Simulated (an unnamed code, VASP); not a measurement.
PbSe: VASP beside the unnamed code

File POSCAR:

```
PbSe
1.0
    0.0000000000      3.0696893648      3.0696893648
    3.0696893648      0.0000000000      3.0696893648
    3.0696893648      3.0696893648      0.0000000000
Pb Se
1 1
Direct
    0.0000000000      0.0000000000      0.0000000000
    0.5000000000      0.5000000000      0.5000000000
```

File INCAR.step1:

```
SYSTEM = PbSe
  PREC = Accurate
  ENCUT = 520
  EDIFF = 1E-5
  ISMEAR = 0
  SIGMA = 0.01
  LREAL = .False.
  LASPH = .True.
  NELM = 100
  ALGO = Normal
  ISIF = 2
  LWAVE = .True.
  NBANDS = 17
  GGA = PE
```

The input INCAR.step2:

```
SYSTEM = PbSe
  PREC = Accurate
  ENCUT = 520
  EDIFF = 1E-6
  ISMEAR = 0
  SIGMA = 0.01
  LREAL = .False.
  LASPH = .True.
  NELM = 100
  ALGO = Normal
  ISIF = 2
  LWAVE = .False.
  LCHARG = .True.
  GGA = PE
  LHFCALC = .True.
  AEXX = 0.2
  HFSCREEN = 0.2078
  PRECFOCK = Normal
  LELF = .True.
  LVHAR = .True.
  NBANDS = 17
  ISTART = 1
```

Contents of KPOINTS:

```
Automatic mesh
0
Gamma
  4 4 4
  0 0 0
```

Input for the unnamed code:

```yaml
crystal:
  lattice:
    - [0.0, 3.0696893648, 3.0696893648]
    - [3.0696893648, 0.0, 3.0696893648]
    - [3.0696893648, 3.0696893648, 0.0]
  atoms:
    - { symbol: Pb, position: [0.0, 0.0, 0.0] }
    - { symbol: Se, position: [0.5, 0.5, 0.5] }
kpoints:
  mp_grid: { grid: [4, 4, 4] }
hamiltonian:
  xc:
    exchange: pbe
    correlation: pbe
    exx: { coeff: 0.2, omega: 0.2078 }
scf:
  occupations: { method: fixed }
  n_extra_bands: 4
output:
  forces: true
  stress: true
  eigenvalues: true
```

Alike in both runs: task single point; functional PBE-based screened hybrid with a share of 0.2 of exact exchange and HFSCREEN = 0.2078; k mesh 4 × 4 × 4; no spin polarisation.

|  | VASP | unnamed code |
| --- | --- | --- |
| version | VASP 6.6.1 | unnamed code |
| potentials or method | VASP PAW PBE potentials, release 64 (Pb_d, Se) | plane waves |
| plane-wave cutoff (eV) | 520 | 420 |
| occupations | gaussian, width 0.01 eV | fixed |
| valence electrons in the cell | 20 | 30 |

|  | VASP | unnamed code | unnamed code less VASP |
| --- | --- | --- | --- |
| gap on the k mesh at the Fermi level (eV) | 0.65 | 0.64 | -0.012 |
| pressure (GPa) | 1.0 | 1.1 | +0.09 |

VASP's potentials were made for PBE, not for PBE-based screened hybrid. VASP's potentials hold 20 valence electrons a cell and the unnamed code's 30, so a difference there can come from the potentials and not from the codes. The unnamed code's warnings: stress exchange threshold loose, stress scf threshold loose.

The k mesh is coarse, so the values compare programs but aren't converged. Spin-orbit coupling is off throughout.

Run times:

- unnamed code: 13 s of wall time on 4 threads of an Arm Neoverse N1, started by `dft run input.yaml --threads 4 --pin off --max-ram 3686MiB --backend cpu --events-out ev --progress --plain --runs-dir out`.

Each time is that of a single run on a shared host, so it is rough. A run may also have computed things that aren't shown. The unnamed code was a development build. These times show the scale of the cost.
